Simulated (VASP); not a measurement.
# Tl in VASP: single point with PBE

Aim: the single point of Tl with PBE.

Everything below comes from runs of VASP 6.6.1. Logs are shortened: lines on timing, memory, paths and dates and some standing lists are left out, and cuts for length are marked.

## Step 1: The cell of the first run

The cell holds a sublattice, 2 atoms: a = 4.003 Å, b = 4.003 Å, c = 7.660 Å, α = 74.86°, β = 74.86°, γ = 60.00°.

## Step 2: Single point, PBE

The input, INCAR:

```
  ALGO = Normal
  EDIFF = 1E-6
  ENCUT = 400
  GGA = PE
  GGA_COMPAT = False
  ISIF = 2
  ISMEAR = 0
  ISYM = 0
  LASPH = True
  LCHARG = False
  LREAL = False
  LWAVE = False
  NBANDS = 20
  NELM = 120
  PREC = Accurate
  SIGMA = 0.1
```

The input, KPOINTS:

```
k-points
0
Gamma
  9 9 8
```

The input, POSCAR:

```
Tl
1.0
   -2.0013342501      3.4664126041      0.0000000000
   -4.0026685002      0.0000000000      0.0000000000
   -2.0013342501      1.1554708680      7.3035166733
Tl
2
Direct
    0.0000000000      0.0000000000      0.0000000000
    0.5000000000      0.5000000000      0.5000000000
```

Potentials or basis: VASP PAW PBE potentials, release 64 (Tl_d).

On the command line:

```sh
$ cat potpaw_PBE.64/Tl_d/POTCAR > POTCAR
$ mpirun -np 1 vasp_std > vasp.out
```

OUTCAR:

```text
EDIFF = 1E-6
   ENCUT = 400
   GGA = PE
   ISIF = 2
   ISMEAR = 0
   ISYM = 0
   LASPH = True
   LREAL = False
   NELM = 120
   PREC = Accurate

 ion  position               nearest neighbor table
   1  0.000  0.000  0.000-
   2  0.500  0.500  0.500-

IMPORTANT INFORMATION: All symmetrisations will be switched off!
NOSYMM: (Re-)initialisation of all symmetry stuff for point group C_1.

----------------------------------------------------------------------------------------

                                     Primitive cell

  volume of cell :     101.3356

  direct lattice vectors                    reciprocal lattice vectors
    -2.001334250  3.466412604  0.000000000     0.000000000  0.288482681 -0.045640114
    -4.002668500  0.000000000  0.000000000    -0.249833330 -0.144241340 -0.045640114
    -2.001334250  1.155470868  7.303516673     0.000000000  0.000000000  0.136920342

  length of vectors
     4.002668500  4.002668500  7.660405179     0.292070671  0.292070671  0.136920342

  position of ions in fractional coordinates (direct lattice)
     0.000000000  0.000000000  0.000000000
     0.500000000  0.500000000  0.500000000

  ion indices of the primitive-cell ions
   primitive index   ion index
                 1           1
                 2           2

----------------------------------------------------------------------------------------

 KPOINTS: k-points

Automatic generation of k-mesh.
 Grid dimensions read from file:
 generate k-points for:    9    9    8

 Generating k-lattice:

  Cartesian coordinates                     Fractional coordinates (reciprocal lattice)
     0.000000000  0.032053631 -0.005071124     0.111111111  0.000000000 -0.000000000
    -0.027759259 -0.016026816 -0.005071124     0.000000000  0.111111111 -0.000000000
     0.000000000  0.000000000  0.017115043     0.000000000  0.000000000  0.125000000

  Length of vectors
     0.032452297  0.032452297  0.017115043

  Shift w.r.t. Gamma in fractional coordinates (k-lattice)
     0.000000000  0.000000000  0.000000000

 -----------------------------------------------------------------------------
|                                                                             |
|           W    W    AA    RRRRR   N    N  II  N    N   GGGG   !!!           |
|           W    W   A  A   R    R  NN   N  II  NN   N  G    G  !!!           |
|           W    W  A    A  R    R  N N  N  II  N N  N  G       !!!           |
|           W WW W  AAAAAA  RRRRR   N  N N  II  N  N N  G  GGG   !            |
|           WW  WW  A    A  R   R   N   NN  II  N   NN  G    G                |
|           W    W  A    A  R    R  N    N  II  N    N   GGGG   !!!           |
|                                                                             |
|     Your reciprocal lattice and k-lattice belong to different lattice       |
|     classes:                                                                |
|                                                                             |
|        The reciprocal lattice is rhombohedral (trigonal),                   |
|        whereas your k-lattice is base-centered monoclinic.                  |
|                                                                             |
|     Results are often still useful ...                                      |
|                                                                             |
 -----------------------------------------------------------------------------

 WARNING: IBZKPT: internal override: KBLOWUP is changed to .FALSE.
      ... skipping the blow-up phase ...

 Subroutine IBZKPT returns following result:
 ===========================================

 Found    325 irreducible k-points:

 Following reciprocal coordinates:
            Coordinates               Weight
  0.000000  0.000000  0.000000      1.000000
  0.111111  0.000000  0.000000      2.000000
  0.222222  0.000000 -0.000000      2.000000
  0.333333  0.000000  0.000000      2.000000
  0.444444  0.000000 -0.000000      2.000000
 -0.000000  0.111111  0.000000      2.000000
[... 16 lines left out ...]
 -0.111111  0.222222  0.000000      2.000000
  0.000000  0.333333  0.000000      2.000000
 [... further k-points ...]
   k-points           NKPTS =    325   k-points in BZ     NKDIM =    325   number of bands    NBANDS=     20
   number of dos      NEDOS =    301   number of ions     NIONS =      2
   total plane-waves  NPLWV =  39200
   dimension x,y,z NGX =    28 NGY =   28 NGZ =   50
   dimension x,y,z NGXF=    56 NGYF=   56 NGZF=  100
   ions per type =               2
   NGX,Y,Z   is equivalent  to a cutoff of  11.63, 11.63, 10.85 a.u.
   NGXF,Y,Z  is equivalent  to a cutoff of  23.26, 23.26, 21.70 a.u.
 SYSTEM =  unknown system
   PREC   = accura    normal or accurate (medium, high low for compatibility)
   ISTART =      0    job   : 0-new  1-cont  2-samecut
   ICHARG =      2    charge: 1-file 2-atom 10-const
   ISPIN  =      1    spin polarized calculation?
   LNONCOLLINEAR =      F non collinear calculations
   LSORBIT =      F    spin-orbit coupling
   LASPH  =      T    aspherical Exc in radial PAW
   ENCUT  =  400.0 eV  29.40 Ry    5.42 a.u.   6.53  6.53 12.49*2*pi/ulx,y,z
   NELM   =    120;   NELMIN=  2; NELMDL= -5     # of ELM steps
   EDIFF  = 0.1E-05   stopping-criterion for ELM
   LREAL  =      F    real-space projection
   EDIFFG = 0.1E-04   stopping-criterion for IOM
   NSW    =      0    number of steps for IOM
   IBRION =     -1    ionic relax: 0-MD 1-quasi-New 2-CG
   NFREE  =      0    steps in history (QN), initial steepest desc. (CG)
   ISIF   =      2    stress and relaxation
   ISYM   =      0    0-nonsym 1-usesym 2-fastsym
   POTIM  = 0.5000    time-step for ionic-motion
   TEBEG  =    0.0;   TEEND  =   0.0 temperature during run
   PSTRESS=    0.0 pullay stress
   NELECT =      26.0000    total number of electrons
   NUPDOWN=      -1.0000    fix difference up-down
   EMIN   =  10.00;   EMAX   =-10.00  energy-range for DOS
   EFERMI =   0.00;   METHOD = LEGACY
   ISMEAR =     0;   SIGMA  =   0.10  broadening in eV -4-tet -1-fermi 0-gaus
   EFERMI_NEDOS =   21; number of points for ismear=-14 and -15
   IALGO  =     38    algorithm
   IMIX   =      4    mixing-type and parameters
     AMIX     =   0.40;   BMIX     =  1.00
     AMIX_MAG =   1.60;   BMIX_MAG =  1.00
  volume/ion in A,a.u.               =      50.67       341.92
  Fermi-wavevector in a.u.,A,eV,Ry     =   1.040268  1.965822 14.723652  1.082158
  Thomas-Fermi vector in A             =   2.174836
   LORBIT       =      0    0 simple, 1 ext, 2 COOP (PROOUT), +10 PAW based schemes
   GGA     = PE    functional components
   LHFCALC =     F    Hartree Fock is set to
   AEXX    =    0.0000 exact exchange contribution
   IVDW    =     0    specifies the selected vdW correction
   LEPSILON=     F    determine dielectric tensor
   LRPA    =     F    only Hartree local field effects (RPA)
 non-spin polarized calculation
 Gauss-broadening in eV      SIGMA  =   0.10
  energy-cutoff  :      400.00
  volume of cell :      101.34
 maximum number of plane-waves:      1872
 NGX is ok and might be reduce to    28
   NGX = 13   NGY = 13   NGZ = 25

 number of electron      25.9999987 magnetization

 Free energy of the ion-electron system (eV)
  ---------------------------------------------------
  ext. energy  EPLUGINS =         0.00000000
  ---------------------------------------------------
  free energy    TOTEN  =        -3.69510287 eV

  energy without entropy =       -3.67818454  energy(sigma->0) =       -3.68664371

 E-fermi :   2.2677     XC(G=0):  -7.6277

 val. band max:        2.2675437208   @ k =  -0.3333   0.3333   0.5000
 cond. band min:       2.2688221119   @ k =   0.3333  -0.1111   0.1250
 fundamental gap:      0.0012783911
 Fermi energy:         2.2676640022

 k-point     1 :       0.0000    0.0000    0.0000
  band No.  band energies     occupation
      1      -9.3179      2.00000
      2      -9.3053      2.00000
      3      -9.2708      2.00000
      4      -9.2707      2.00000
      5      -9.2685      2.00000
      6      -9.2685      2.00000
[... 12 lines left out ...]
     19       9.4047      0.00000
     20      10.5728      0.00000

 k-point     2 :       0.1111    0.0000    0.0000
  band No.  band energies     occupation
      1      -9.3091      2.00000
      2      -9.2971      2.00000
      3      -9.2714      2.00000
      4      -9.2702      2.00000
      5      -9.2555      2.00000
      6      -9.2548      2.00000
[... 12 lines left out ...]
     19      10.0512      0.00000
     20      10.6398      0.00000

 k-point     3 :       0.2222    0.0000   -0.0000
  band No.  band energies     occupation
      1      -9.3035      2.00000
      2      -9.3007      2.00000
      3      -9.2607      2.00000
      4      -9.2500      2.00000
      5      -9.2407      2.00000
      6      -9.2323      2.00000
[... 12 lines left out ...]
     19       9.7552      0.00000
     20      10.3285      0.00000

 k-point     4 :       0.3333    0.0000    0.0000
  band No.  band energies     occupation
      1      -9.3154      2.00000
      2      -9.3148      2.00000
      3      -9.2657      2.00000
      4      -9.2521      2.00000
      5      -9.2282      2.00000
      6      -9.2239      2.00000
[... 12 lines left out ...]
     19       9.2279      0.00000
     20       9.7857      0.00000

 k-point     5 :       0.4444    0.0000   -0.0000
  band No.  band energies     occupation
      1      -9.3251      2.00000
      2      -9.3245      2.00000
      3      -9.2766      2.00000
      4      -9.2725      2.00000
      5      -9.2248      2.00000
      6      -9.2181      2.00000
[... 12 lines left out ...]
     19       9.0334      0.00000
     20       9.1869      0.00000
[... 353 lines left out ...]
      6      -9.2328      2.00000
[... 12 lines left out ...]
     19       9.3916      0.00000
     20      10.2533      0.00000

 k-point    22 :      -0.2222    0.2222    0.0000
  band No.  band energies     occupation
      1      -9.2731      2.00000
      2      -9.2662      2.00000
      3      -9.2637      2.00000
      4      -9.2581      2.00000
      5      -9.2561      2.00000
      6      -9.2469      2.00000
[... 12 lines left out ...]
     19      10.0113      0.00000
     20      11.0730      0.00000

 k-point    23 :      -0.1111    0.2222    0.0000
  band No.  band energies     occupation
      1      -9.2941      2.00000
      2      -9.2914      2.00000
      3      -9.2617      2.00000
      4      -9.2530      2.00000
      5      -9.2425      2.00000
      6      -9.2390      2.00000
[... 12 lines left out ...]
     19      10.4582      0.00000
     20      10.7185      0.00000

 k-point    24 :       0.0000    0.3333    0.0000
  band No.  band energies     occupation
      1      -9.3154      2.00000
      2      -9.3148      2.00000
      3      -9.2657      2.00000
      4      -9.2521      2.00000
      5      -9.2282      2.00000
      6      -9.2239      2.00000
[... 12 lines left out ...]
     19       9.2279      0.00000
     20       9.7857      0.00000

 [... further k-points ...]

------------------------ aborting loop because EDIFF is reached ----------------------------------------

  FORCE on cell =-STRESS in cart. coord.  units (eV):
  Direction    XX          YY          ZZ          XY          YZ          ZX
  --------------------------------------------------------------------------------------
  -------------------------------------------------------------------------------------
  Total       -2.3844400     -2.3881634     -2.0349899     -0.0032237      0.0010176     -0.0017629
  in kB      -37.6994555    -37.7583248    -32.1744363     -0.0509692      0.0160887     -0.0278720
  external PRESSURE =     -35.8774055 kB  Pullay stress =       0.0000000 kB

 VOLUME and BASIS-vectors are now :
 -----------------------------------------------------------------------------
  energy-cutoff  :      400.00
  volume of cell :      101.34
      direct lattice vectors                 reciprocal lattice vectors
    -2.001334250  3.466412604  0.000000000     0.000000000  0.288482681 -0.045640114
    -4.002668500  0.000000000  0.000000000    -0.249833330 -0.144241340 -0.045640114
    -2.001334250  1.155470868  7.303516673     0.000000000  0.000000000  0.136920342

 POSITION                                       TOTAL-FORCE (eV/Angst)
 -----------------------------------------------------------------------------------
      0.00000      0.00000      0.00000        -0.000000     -0.000000      0.000000
     -4.00267      2.31094      3.65176         0.000000      0.000000     -0.000000
 -----------------------------------------------------------------------------------
    total drift:                               -0.000000     -0.000000     -0.000000

  FREE ENERGIE OF THE ION-ELECTRON SYSTEM (eV)
  ---------------------------------------------------
  free  energy   TOTEN  =        -3.6951028674 eV

  energy  without entropy=       -3.6781845440  energy(sigma->0) =       -3.68664371
```

Wall time 6.3 min (1 thread of Intel Xeon 8259CL, shared host); peak memory 0.45 GiB.

What came out:

```
Free energy            : -3.6951 eV
Pressure               : -3.6 GPa
Band gap on the k mesh : zero (bands 13 and 14 overlap by 1.73 eV)
```

Stress tensor (GPa, compression positive):
```
-3.77 -0.01  0.00
-0.01 -3.78  0.00
 0.00  0.00 -3.22
```

Levels at points of the mesh, in eV from the Fermi level:
```csv
k point,band 11,band 12,band 13,band 14,band 15,band 16
"(0.00, 0.00, 0.00)",-7.47,-6.09,-1.43,4.72,5.61,5.61
"(0.00, 0.00, 0.50)",-6.92,-6.92,0.88,0.88,5.95,5.95
```

Caveat: spin-orbit coupling is left out, which moves the levels of the heavy elements.
